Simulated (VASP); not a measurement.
# WSe2 in VASP: single point with LDA

Aim: the single point of WSe2 with LDA.

Everything below comes from runs of VASP 6.6.1. Logs are shortened: lines on timing, memory, paths and dates and some standing lists are left out, and cuts for length are marked.

**1. The cell of the first run**

The cell holds a slab with vacuum, 3 atoms: a = 3.216 Å, b = 3.216 Å, c = 24.560 Å, α = 90.00°, β = 90.00°, γ = 120.00°.

**2. Single point, LDA**

File INCAR:

```
PREC = Accurate
ENCUT = 400
EDIFF = 1E-6
ISMEAR = 0
SIGMA = 0.04
LREAL = F
LASPH = T
NELM = 120
ALGO = Normal
ISIF = 2
LWAVE = F
LCHARG = T
LDIPOL = T
IDIPOL = 3
DIPOL = 0.5 0.5 0.374
GGA = CA
LELF = T
LVHAR = T
LVACPOTAV = T
NBANDS = 20
GGA_COMPAT = F
NELMDL = -8
```

File KPOINTS:

```
Automatic mesh
0
Gamma
  12 12 1
```

File POSCAR:

```
WSe2
1.0
    3.2164281848      0.0000000000      0.0000000000
   -1.6082140924      2.7855085175      0.0000000000
    0.0000000000      0.0000000000     24.5600000000
Se W
2 1
Direct
    0.6666666667      0.3333333333      0.3055812515
    0.6666666667      0.3333333333      0.4422438334
    0.3333333333      0.6666666667      0.3738442301
```

Potentials or basis: VASP PAW LDA potentials, release 64 (Se, W_sv).

Command:

```bash
> cat potpaw_LDA.64/Se/POTCAR potpaw_LDA.64/W_sv/POTCAR > POTCAR
> mpirun -np 1 vasp_std > vasp.out
```

OUTCAR:

```text
PREC = Accurate
   ENCUT = 400
   EDIFF = 1E-6
   ISMEAR = 0
   LREAL = F
   LASPH = T
   NELM = 120
   ISIF = 2
   GGA = CA
   NELMDL = -8

 ion  position               nearest neighbor table
   1  0.667  0.333  0.306-   3 2.50   3 2.50   3 2.50
   2  0.667  0.333  0.442-   3 2.50   3 2.50   3 2.50
   3  0.333  0.667  0.374-   1 2.50   1 2.50   1 2.50   2 2.50   2 2.50   2 2.50

  LATTYP: Found a hexagonal cell.
 ALAT       =     3.2164281848
 C/A-ratio  =     7.6357992745

  Lattice vectors:

 A1 = (   3.2164281848,   0.0000000000,   0.0000000000)
 A2 = (  -1.6082140924,   2.7855085175,   0.0000000000)
 A3 = (   0.0000000000,   0.0000000000,  24.5600000000)

Analysis of symmetry for initial positions (statically):
=====================================================================
 Subroutine PRICEL returns:
 Original cell was already a primitive cell.

 Routine SETGRP: Setting up the symmetry group for a
 hexagonal supercell.

 Subroutine GETGRP returns: Found  6 space group operations
 (whereof  6 operations were pure point group operations)
 out of a pool of 24 trial point group operations.

The static configuration has the point symmetry C_3v.

Analysis of symmetry for dynamics (positions and initial velocities):
=====================================================================
 Subroutine PRICEL returns:
 Original cell was already a primitive cell.

 Routine SETGRP: Setting up the symmetry group for a
 hexagonal supercell.

 Subroutine GETGRP returns: Found  6 space group operations
 (whereof  6 operations were pure point group operations)
 out of a pool of 24 trial point group operations.

The dynamic configuration has the point symmetry C_3v.

 Subroutine INISYM returns: Found  6 space group operations
 (whereof  6 operations are pure point group operations),
 and found     1 'primitive' translations

----------------------------------------------------------------------------------------

                                     Primitive cell

  volume of cell :     220.0426

  direct lattice vectors                    reciprocal lattice vectors
     3.216428185  0.000000000  0.000000000     0.310903879  0.179500438  0.000000000
    -1.608214092  2.785508517  0.000000000     0.000000000  0.359000877  0.000000000
     0.000000000  0.000000000 24.560000000     0.000000000  0.000000000  0.040716612

  length of vectors
     3.216428185  3.216428185 24.560000000     0.359000877  0.359000877  0.040716612

  position of ions in fractional coordinates (direct lattice)
     0.666666667  0.333333333  0.305581252
     0.666666667  0.333333333  0.442243833
     0.333333333  0.666666667  0.373844230

  ion indices of the primitive-cell ions
   primitive index   ion index
                 1           1
                 2           2
                 3           3

----------------------------------------------------------------------------------------

 KPOINTS: Automatic mesh

Automatic generation of k-mesh.
 Grid dimensions read from file:
 generate k-points for:   12   12    1

 Generating k-lattice:

  Cartesian coordinates                     Fractional coordinates (reciprocal lattice)
     0.025908657  0.014958370  0.000000000     0.083333333  0.000000000  0.000000000
     0.000000000  0.029916740  0.000000000     0.000000000  0.083333333  0.000000000
     0.000000000  0.000000000  0.040716612     0.000000000  0.000000000  1.000000000

  Length of vectors
     0.029916740  0.029916740  0.040716612

  Shift w.r.t. Gamma in fractional coordinates (k-lattice)
     0.000000000  0.000000000  0.000000000

 Subroutine IBZKPT returns following result:
 ===========================================

 Found     19 irreducible k-points:

 Following reciprocal coordinates:
            Coordinates               Weight
  0.000000  0.000000  0.000000      1.000000
  0.083333  0.000000  0.000000      6.000000
  0.166667  0.000000  0.000000      6.000000
  0.250000  0.000000  0.000000      6.000000
  0.333333 -0.000000  0.000000      6.000000
  0.416667  0.000000  0.000000      6.000000
[... 11 lines left out ...]
  0.333333  0.250000  0.000000     12.000000
  0.333333  0.333333  0.000000      2.000000
   k-points           NKPTS =     19   k-points in BZ     NKDIM =     19   number of bands    NBANDS=     20
   number of dos      NEDOS =    301   number of ions     NIONS =      3
   total plane-waves  NPLWV =  92160
   dimension x,y,z NGX =    24 NGY =   24 NGZ =  160
   dimension x,y,z NGXF=    48 NGYF=   48 NGZF=  320
   ions per type =               2   1
   NGX,Y,Z   is equivalent  to a cutoff of  12.40, 12.40, 10.83 a.u.
   NGXF,Y,Z  is equivalent  to a cutoff of  24.81, 24.81, 21.66 a.u.
 SYSTEM =  unknown system
   PREC   = accura    normal or accurate (medium, high low for compatibility)
   ISTART =      0    job   : 0-new  1-cont  2-samecut
   ICHARG =      2    charge: 1-file 2-atom 10-const
   ISPIN  =      1    spin polarized calculation?
   LNONCOLLINEAR =      F non collinear calculations
   LSORBIT =      F    spin-orbit coupling
   LASPH  =      T    aspherical Exc in radial PAW
   ENCUT  =  400.0 eV  29.40 Ry    5.42 a.u.   5.25  5.25 40.05*2*pi/ulx,y,z
   NELM   =    120;   NELMIN=  2; NELMDL= -8     # of ELM steps
   EDIFF  = 0.1E-05   stopping-criterion for ELM
   LREAL  =      F    real-space projection
   EDIFFG = 0.1E-04   stopping-criterion for IOM
   NSW    =      0    number of steps for IOM
   IBRION =     -1    ionic relax: 0-MD 1-quasi-New 2-CG
   NFREE  =      0    steps in history (QN), initial steepest desc. (CG)
   ISIF   =      2    stress and relaxation
   ISYM   =      2    0-nonsym 1-usesym 2-fastsym
   POTIM  = 0.5000    time-step for ionic-motion
   TEBEG  =    0.0;   TEEND  =   0.0 temperature during run
   PSTRESS=    0.0 pullay stress
   NELECT =      26.0000    total number of electrons
   NUPDOWN=      -1.0000    fix difference up-down
   EMIN   =  10.00;   EMAX   =-10.00  energy-range for DOS
   EFERMI =   0.00;   METHOD = LEGACY
   ISMEAR =     0;   SIGMA  =   0.04  broadening in eV -4-tet -1-fermi 0-gaus
   EFERMI_NEDOS =   21; number of points for ismear=-14 and -15
   IALGO  =     38    algorithm
   IMIX   =      4    mixing-type and parameters
     AMIX     =   0.40;   BMIX     =  1.00
     AMIX_MAG =   1.60;   BMIX_MAG =  1.00
  volume/ion in A,a.u.               =      73.35       494.97
  Fermi-wavevector in a.u.,A,eV,Ry     =   0.803336  1.518084  8.780495  0.645348
  Thomas-Fermi vector in A             =   1.911184
   LORBIT       =      0    0 simple, 1 ext, 2 COOP (PROOUT), +10 PAW based schemes
   GGA     = CA    functional components
   LHFCALC =     F    Hartree Fock is set to
   AEXX    =    0.0000 exact exchange contribution
   IVDW    =     0    specifies the selected vdW correction
   LEPSILON=     F    determine dielectric tensor
   LRPA    =     F    only Hartree local field effects (RPA)
 non-spin polarized calculation
 Gauss-broadening in eV      SIGMA  =   0.04
  energy-cutoff  :      400.00
  volume of cell :      220.04
 maximum number of plane-waves:      4028
 NGX is ok and might be reduce to    24
   NGX = 11   NGY = 11   NGZ = 81

 dipolmoment           0.000000      0.000000      0.000104 electrons x Angstroem

 number of electron      26.0000002 magnetization

 dipolmoment           0.000000      0.000000     -0.000162 electrons x Angstroem

 Free energy of the ion-electron system (eV)
  ---------------------------------------------------
  ext. energy  EPLUGINS =         0.00000000
  ---------------------------------------------------
  free energy    TOTEN  =       -24.11272729 eV

  energy without entropy =      -24.11272729  energy(sigma->0) =      -24.11272729

 E-fermi :  -2.0056     XC(G=0):  -3.4143

 val. band max:       -2.2294675127   @ k =   0.3333   0.3333   0.0000
 cond. band min:      -0.5938376810   @ k =   0.1667   0.1667   0.0000
 fundamental gap:      1.6356298317
 Fermi energy:        -2.0056111113

 k-point     1 :       0.0000    0.0000    0.0000
  band No.  band energies     occupation
      1     -75.6761      2.00000
      2     -40.2504      2.00000
      3     -40.0358      2.00000
      4     -40.0358      2.00000
      5     -17.2941      2.00000
      6     -15.9778      2.00000
[... 12 lines left out ...]
     19       2.7022      0.00000
     20       3.1725      0.00000

 k-point     2 :       0.0833    0.0000    0.0000
  band No.  band energies     occupation
      1     -75.6751      2.00000
      2     -40.2464      2.00000
      3     -40.0567      2.00000
      4     -40.0407      2.00000
      5     -17.1786      2.00000
      6     -15.9195      2.00000
[... 12 lines left out ...]
     19       2.8497      0.00000
     20       3.3653      0.00000

 k-point     3 :       0.1667    0.0000    0.0000
  band No.  band energies     occupation
      1     -75.6724      2.00000
      2     -40.2353      2.00000
      3     -40.1133      2.00000
      4     -40.0539      2.00000
      5     -16.8467      2.00000
      6     -15.7522      2.00000
[... 12 lines left out ...]
     19       3.2622      0.00000
     20       3.7926      0.00000

 k-point     4 :       0.2500    0.0000    0.0000
  band No.  band energies     occupation
      1     -75.6686      2.00000
      2     -40.2202      2.00000
      3     -40.1897      2.00000
      4     -40.0718      2.00000
      5     -16.3444      2.00000
      6     -15.5014      2.00000
[... 12 lines left out ...]
     19       3.8871      0.00000
     20       4.4235      0.00000

 k-point     5 :       0.3333   -0.0000    0.0000
  band No.  band energies     occupation
      1     -75.6648      2.00000
      2     -40.2651      2.00000
      3     -40.2051      2.00000
      4     -40.0897      2.00000
      5     -15.7600      2.00000
      6     -15.2175      2.00000
[... 12 lines left out ...]
     19       4.5402      0.00000
     20       4.6355      0.00000

 k-point     6 :       0.4167    0.0000    0.0000
  band No.  band energies     occupation
      1     -75.6621      2.00000
      2     -40.3196      2.00000
      3     -40.1939      2.00000
      4     -40.1028      2.00000
      5     -15.2489      2.00000
      6     -14.9814      2.00000
[... 12 lines left out ...]
     19       4.7617      0.00000
     20       4.7991      0.00000

 k-point     7 :       0.5000    0.0000    0.0000
  band No.  band energies     occupation
      1     -75.6611      2.00000
      2     -40.3395      2.00000
      3     -40.1899      2.00000
      4     -40.1075      2.00000
      5     -15.0348      2.00000
      6     -14.8873      2.00000
[... 12 lines left out ...]
     19       4.9099      0.00000
     20       5.0090      0.00000
[... 162 lines left out ...]
 k-point    15 :       0.3333    0.1667    0.0000
  band No.  band energies     occupation
      1     -75.6611      2.00000
      2     -40.3015      2.00000
      3     -40.1899      2.00000
      4     -40.1468      2.00000
      5     -15.0720      2.00000
      6     -14.8806      2.00000
[... 12 lines left out ...]
     19       5.4992      0.00000
     20       5.6916      0.00000

 k-point    16 :       0.4167    0.1667    0.0000
  band No.  band energies     occupation
      1     -75.6602      2.00000
      2     -40.3147      2.00000
      3     -40.1864      2.00000
      4     -40.1551      2.00000
      5     -14.8833      2.00000
      6     -14.7935      2.00000
[... 12 lines left out ...]
     19       5.9964      0.00000
     20       6.1463      0.00000

 k-point    17 :       0.2500    0.2500    0.0000
  band No.  band energies     occupation
      1     -75.6611      2.00000
      2     -40.2835      2.00000
      3     -40.1899      2.00000
      4     -40.1652      2.00000
      5     -15.0840      2.00000
      6     -14.8784      2.00000
[... 12 lines left out ...]
     19       5.3886      0.00000
     20       5.7243      0.00000

 k-point    18 :       0.3333    0.2500    0.0000
  band No.  band energies     occupation
      1     -75.6597      2.00000
      2     -40.2871      2.00000
      3     -40.1958      2.00000
      4     -40.1844      2.00000
      5     -14.7955      2.00000
      6     -14.7366      2.00000
[... 12 lines left out ...]
     19       5.1168      0.00000
     20       6.2527      0.00000

 k-point    19 :       0.3333    0.3333    0.0000
  band No.  band energies     occupation
      1     -75.6592      2.00000
      2     -40.2630      2.00000
      3     -40.2326      2.00000
      4     -40.1823      2.00000
      5     -14.6919      2.00000
      6     -14.6795      2.00000
[... 12 lines left out ...]
     19       4.5127      0.00000
     20       6.4614      0.00000

------------------------ aborting loop because EDIFF is reached ----------------------------------------

  FORCE on cell =-STRESS in cart. coord.  units (eV):
  Direction    XX          YY          ZZ          XY          YZ          ZX
  --------------------------------------------------------------------------------------
  -------------------------------------------------------------------------------------
  Total        1.0971987      1.0971987      0.2545503     -0.0000000      0.0000000      0.0000000
  in kB        7.9889396      7.9889396      1.8534359     -0.0000000      0.0000000      0.0000000
  external PRESSURE =       5.9437717 kB  Pullay stress =       0.0000000 kB

 VOLUME and BASIS-vectors are now :
 -----------------------------------------------------------------------------
  energy-cutoff  :      400.00
  volume of cell :      220.04
      direct lattice vectors                 reciprocal lattice vectors
     3.216428185  0.000000000  0.000000000     0.310903879  0.179500438  0.000000000
    -1.608214092  2.785508517  0.000000000     0.000000000  0.359000877  0.000000000
     0.000000000  0.000000000 24.560000000     0.000000000  0.000000000  0.040716612

 POSITION                                       TOTAL-FORCE (eV/Angst)
 -----------------------------------------------------------------------------------
      1.60821      0.92850      7.50508        -0.000000     -0.000000     -0.110401
      1.60821      0.92850     10.86151         0.000000      0.000000      0.057645
     -0.00000      1.85701      9.18161         0.000000      0.000000      0.052756
 -----------------------------------------------------------------------------------
    total drift:                               -0.000000      0.000000      0.000091

  FREE ENERGIE OF THE ION-ELECTRON SYSTEM (eV)
  ---------------------------------------------------
  free  energy   TOTEN  =       -24.1127272878 eV

  energy  without entropy=      -24.1127272878  energy(sigma->0) =      -24.11272729

 vacuum level on the upper side and lower side of the slab         3.107         3.111
```

Run time: 82 s. Hardware: 1 thread of Intel Xeon 8481C, shared host; peak memory 0.25 GiB.

Results:

```
Free energy            : -24.1127 eV
Largest force          : 0.110 eV/Å
Band gap on the k mesh : 1.64 eV (least direct gap 1.89 eV)
```

Forces on the atoms (eV/Å):
```
Se   0.000  0.000 -0.110
Se   0.000  0.000  0.058
W    0.000  0.000  0.053
```

Caveat: spin-orbit coupling is left out, which moves the levels of the heavy elements.
